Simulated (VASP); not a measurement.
Here is a VASP 6.6.1 calculation.

Contents of POSCAR:

```
BN
1.0
    2.3974201302      0.0000000000      0.0000000000
   -1.1987100651      2.0762267363      0.0000000000
    0.0000000000      0.0000000000      5.1379290987
B N
2 2
Direct
    0.3333333333      0.6666666667      0.2500000000
    0.6666666667      0.3333333333      0.7500000000
    0.3333333333      0.6666666667      0.7500000000
    0.6666666667      0.3333333333      0.2500000000
```

The input INCAR.step1:

```
ALGO     = Normal         # electronic algorithm
EDIFF    = 1E-4           # SCF threshold, eV
ENCUT    = 600            # plane-wave cutoff, eV
GGA      = PE             # functional
ISMEAR   = 0              # smearing method
LASPH    = T              # aspherical terms in the spheres
LCHARG   = F              # write CHGCAR
LREAL    = F              # projectors in reciprocal space
LWAVE    = T              # write WAVECAR
NELM     = 100            # most SCF steps
PREC     = Accurate       # precision mode
SIGMA    = 0.02           # smearing width, eV
```

Contents of INCAR.step2:

```
ALGO     = Normal         # electronic algorithm
EDIFF    = 1E-7           # SCF threshold, eV
EDIFFG   = -0.008         # ionic threshold
ENCUT    = 600            # plane-wave cutoff, eV
IBRION   = 2              # ionic algorithm
ISIF     = 3              # what is computed and relaxed
ISMEAR   = 0              # smearing method
ISTART   = 1            
LASPH    = T              # aspherical terms in the spheres
LCHARG   = F              # write CHGCAR
LMIXTAU  = T            
LREAL    = F              # projectors in reciprocal space
LWAVE    = F              # write WAVECAR
METAGGA  = R2SCAN         # meta-GGA
NELM     = 100            # most SCF steps
NSW      = 70             # ionic steps
PREC     = Accurate       # precision mode
PSTRESS  = 500.0        
SIGMA    = 0.02           # smearing width, eV
```

File KPOINTS:

```
k-points
0
Gamma
  12 12 6
```

Potentials or basis: VASP PAW PBE potentials, release 64 (B, N).

Run with:

```bash
$ cat potpaw_PBE.64/B/POTCAR potpaw_PBE.64/N/POTCAR > POTCAR
$ cp INCAR.step1 INCAR
$ mpirun -np 1 vasp_std > vasp.out
$ cp INCAR.step2 INCAR
$ mpirun -np 1 vasp_std > vasp.out
```

Q: Predict the band gap on the k mesh.

A: 4.47 eV (least direct gap 5.28 eV).

Q: Estimate the relaxed volume.

A: 6.19 Å³/atom.

Final structure:
```
B N
1.0
     2.43822    0.00000    0.00000
    -1.21911    2.11156    0.00000
     0.00000    0.00000    4.81094
B N
2 2
Direct
  0.33333 0.66667 0.25000
  0.66667 0.33333 0.75000
  0.33333 0.66667 0.75000
  0.66667 0.33333 0.25000
```

Caveat: the cell is relaxed towards a set pressure, so the run minimises the enthalpy, not the energy; the PAW data sets were made with another functional, which shifts forces and pressure a little. A k mesh can miss the band edges.

The r2SCAN cell relaxation behind this (4 atoms in its input) needed 11 min of wall time on one MPI rank of Intel Xeon 6975P-C (Granite Rapids). The host was shared with other jobs, which can slow a run.
